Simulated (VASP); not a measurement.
# KRu4 (I4/m) in VASP: further runs, part 2 of 2

VASP 6.6.1. Earlier steps stand in the parts before.

### Step 4. Relaxation of cell and atoms, PBE

INCAR

```
SYSTEM = KRu4
ALGO     = Fast           ! electronic algorithm
EDIFF    = 1E-6           ! SCF threshold, eV
EDIFFG   = -0.04          ! ionic threshold
ENCUT    = 600            ! plane-wave cutoff, eV
GGA      = PE             ! functional
IBRION   = 2              ! ionic algorithm
ISIF     = 3              ! what is computed and relaxed
ISMEAR   = 0              ! smearing method
LASPH    = .True.         ! aspherical terms in the spheres
LCHARG   = .False.        ! write CHGCAR
LREAL    = .False.        ! projectors in reciprocal space
LWAVE    = .False.        ! write WAVECAR
NELM     = 60             ! most SCF steps
NSW      = 90             ! ionic steps
PREC     = Accurate       ! precision mode
SIGMA    = 0.1            ! smearing width, eV
```

KPOINTS

```
k-points
0
Gamma
  6 6 6
  0 0 0
```

POSCAR

```
KRu4
1.0
   -3.1630597900      3.1630597900      1.9719802300
    3.1630597900     -3.1630597900      1.9719802300
    3.1630597900      3.1630597900     -1.9719802300
K Ru
1 4
Direct
    0.0000000000      0.0000000000      0.0000000000
    0.6000000200      0.2000000000      0.8000000100
    0.8000000000      0.6000000200      0.4000000200
    0.3999999800      0.8000000000      0.1999999900
    0.2000000000      0.3999999800      0.5999999800
```

Potentials or basis: VASP PAW PBE potentials, release 64 (K_sv, Ru_pv).

Launch:

```sh
$ cat potpaw_PBE.64/K_sv/POTCAR potpaw_PBE.64/Ru_pv/POTCAR > POTCAR
$ mpirun -np 1 vasp_std > vasp.out
```

OUTCAR:

```text
SYSTEM = KRu4
   EDIFF = 1E-6
   EDIFFG = -0.04
   ENCUT = 600
   GGA = PE
   IBRION = 2
   ISIF = 3
   ISMEAR = 0
   LASPH = .True.
   LREAL = .False.
   NELM = 60
   NSW = 90
   PREC = Accurate

 ion  position               nearest neighbor table
   1  0.000  0.000  0.000-   3 2.81   5 2.81   3 2.81   5 2.81   2 2.81   4 2.81   4 2.81   2 2.81
                             3 2.83   5 2.83   4 2.83   2 2.83
   2  0.600  0.200  0.800-   4 2.81   4 2.81   3 2.81   1 2.81   5 2.81   3 2.81   1 2.81   5 2.81
                             1 2.83   4 2.83   5 2.83   3 2.83
   3  0.800  0.600  0.400-   5 2.81   5 2.81   2 2.81   1 2.81   1 2.81   4 2.81   2 2.81   4 2.81
                             1 2.83   4 2.83   2 2.83   5 2.83
   4  0.400  0.800  0.200-   2 2.81   2 2.81   5 2.81   1 2.81   3 2.81   5 2.81   1 2.81   3 2.81
                             1 2.83   2 2.83   3 2.83   5 2.83
   5  0.200  0.400  0.600-   3 2.81   3 2.81   4 2.81   1 2.81   1 2.81   2 2.81   4 2.81   2 2.81
                             1 2.83   2 2.83   4 2.83   3 2.83

[... 398 lines left out ...]

 E-fermi :   8.3438     XC(G=0): -12.3682

 val. band max:        8.3387133995   @ k =  -0.1667   0.5000   0.0000
 cond. band min:       8.3502096372   @ k =   0.3333   0.3333   0.0000
 fundamental gap:      0.0114962376
 Fermi energy:         8.3437983854

 k-point     1 :       0.0000    0.0000    0.0000
  band No.  band energies     occupation
      1     -34.5585      2.00000
      2     -34.4600      2.00000
      3     -34.2499      2.00000
      4     -34.1659      2.00000
      5     -34.1659      2.00000
      6     -34.1101      2.00000
[... 997 lines left out ...]
     38      10.6352      0.00000
     39      10.9725      0.00000

 [... further k-points ...]

------------------------ aborting loop because EDIFF is reached ----------------------------------------

  FORCE on cell =-STRESS in cart. coord.  units (eV):
  Direction    XX          YY          ZZ          XY          YZ          ZX
  --------------------------------------------------------------------------------------
  -------------------------------------------------------------------------------------
  Total        0.0299964      0.0299964     -0.0011452      0.0000001      0.0000000      0.0000000
  in kB        0.5761721      0.5761721     -0.0219962      0.0000026      0.0000000      0.0000000
  external PRESSURE =       0.3767827 kB  Pullay stress =       0.0000000 kB
[... 20 lines left out ...]
  FREE ENERGIE OF THE ION-ELECTRON SYSTEM (eV)
  ---------------------------------------------------
  free  energy   TOTEN  =       -31.9029547724 eV

  energy  without entropy=      -31.8661779508  energy(sigma->0) =      -31.88456636

 reached required accuracy - stopping structural energy minimisation
```

OSZICAR:

```text
N       E                     dE             d eps       ncg     rms          rms(c)
DAV:   1     0.840212942070E+03    0.84021E+03   -0.42125E+04  2808   0.200E+03
DAV:   2    -0.173854631108E+01   -0.84195E+03   -0.82124E+03  3011   0.587E+02
DAV:   3    -0.321433375000E+02   -0.30405E+02   -0.28674E+02  3480   0.109E+02
[... 221 lines left out ...]
RMM:   5    -0.319029342170E+02   -0.42059E-04   -0.48392E-04  3414   0.109E-01    0.417E-02
RMM:   6    -0.319029447259E+02   -0.10509E-04   -0.17846E-04  3443   0.706E-02    0.206E-02
RMM:   7    -0.319029509263E+02   -0.62004E-05   -0.64419E-05  3641   0.406E-02    0.619E-03
RMM:   8    -0.319029538835E+02   -0.29572E-05   -0.26433E-05  3688   0.208E-02    0.712E-03
RMM:   9    -0.319029547724E+02   -0.88881E-06   -0.69809E-06  2714   0.123E-02
  18 F= -.31902955E+02 E0= -.31884566E+02  d E =-.394354E-03
```

CONTCAR:

```text
KRu4
   1.00000000000000
    -3.3070291224385637    3.3070292218063178    1.9067400027545718
     3.3070291224385637   -3.3070292218063178    1.9067400027545718
     3.3070292218063178    3.3070291224385637   -1.9067400027545718
  K               Ru
     1     4
Direct
     0.0000000000000000    0.0000000000000000    0.0000000000000000
     0.5923312603491916    0.1708057611183066    0.7631370114674906
     0.8291942388816933    0.5923312603491916    0.4215254992308854
     0.4076687396508081    0.8291942388816933    0.2368629885325094
     0.1708057611183066    0.4076687396508081    0.5784745007691146

  0.00000000E+00  0.00000000E+00  0.00000000E+00
  0.00000000E+00  0.00000000E+00  0.00000000E+00
  0.00000000E+00  0.00000000E+00  0.00000000E+00
  0.00000000E+00  0.00000000E+00  0.00000000E+00
  0.00000000E+00  0.00000000E+00  0.00000000E+00
```

Wall time 65 min (1 thread of Oxide Virtual Turin-like, shared host); peak memory 0.28 GiB.

Results:

| Quantity | Value |
| --- | --- |
| Free energy | -31.9030 eV |
| Relaxed volume | 16.68 Å³/atom |
| Relaxed cell | a = 5.051 Å, b = 5.051 Å, c = 5.051 Å, α = 98.19°, β = 98.19°, γ = 135.64° |
| Space group after relaxing (to 0.1 Å) | I4/m (No. 87) |
| Energy gained by relaxing | 127.3 meV/atom |
| Ionic steps | 18 |
| Pressure after relaxing | 0.0 GPa |
| Largest force after relaxing | 0.007 eV/Å |
| Band gap on the k mesh | zero (an odd number of electrons rules out a gap without spin polarisation) |

Forces on the atoms (eV/Å):
```
K    0.000  0.000  0.000
Ru  -0.007 -0.001  0.000
Ru  -0.001  0.007  0.000
Ru   0.007  0.001  0.000
Ru   0.001 -0.007  0.000
```

The path:
```csv
step,energy change (eV),largest force (eV/Å),pressure (GPa),volume (Å³)
1,0.0000,1.3949,-0.45,78.92
2,-0.3306,0.9856,1.67,78.41
3,-0.4459,0.0426,6.26,77.91
4,-0.5324,0.3595,0.20,82.70
5,-0.5338,0.3240,0.76,82.14
6,-0.5924,0.1297,-1.36,82.89
7,-0.5988,0.3092,-2.20,83.23
8,-0.6181,0.1080,1.73,81.50
9,-0.6199,0.1496,0.83,81.88
10,-0.6263,0.1217,0.55,82.31
11,-0.6330,0.0803,0.04,83.35
12,-0.6330,0.0803,-0.03,83.44
13,-0.6344,0.0613,0.05,83.46
14,-0.6355,0.0562,0.11,83.49
15,-0.6355,0.0602,0.14,83.50
16,-0.6356,0.0398,-0.54,83.75
17,-0.6359,0.0114,-0.23,83.64
18,-0.6363,0.0070,0.04,83.41
```

Final structure:
```xyz
5
Lattice="-3.3070 3.3070 1.9067 3.3070 -3.3070 1.9067 3.3070 3.3070 -1.9067" Properties=species:S:1:pos:R:3 pbc="T T T"
K     0.0000    0.0000    0.0000
Ru    1.1297    3.9177    0.0000
Ru    0.6107    2.1773    1.9067
Ru    2.1773   -0.6107    1.9067
Ru    2.6963    1.1297    0.0000
```

### Step 5. The runs side by side

```csv
task,cell,cutoff (eV),gap on the mesh (eV),pressure (GPa),largest force (eV/Å)
single point,"a = 4.889 Å, angles 99.4, 99.4, 132.4°, 5 atoms, atomic positions A",520,none,-0.4,1.39
single point,"a = 5.038 Å, angles 98.3, 98.3, 135.5°, 5 atoms, atomic positions B",520,none,0.4,0.03
relaxation of cell and atoms,"relaxed from a = 4.889 Å, angles 99.4, 99.4, 132.4°, 5 atoms, atomic positions A",600,none,0.0,0.01
```

Alike in all rows: level PBE; potentials or basis VASP PAW PBE potentials, release 64 (K_sv, Ru_pv); no spin polarisation; k mesh 6 × 6 × 6; smearing gaussian 0.1 eV.

Caveats: forces of over 1 eV/Å act on the atoms, so gaps and moduli don't describe the material at rest (at least some runs).

Total energies depend on the potentials used, so only differences within one code and one set of settings carry meaning.

The gap in the log of VASP goes by the Fermi energy; the results here count the filled bands.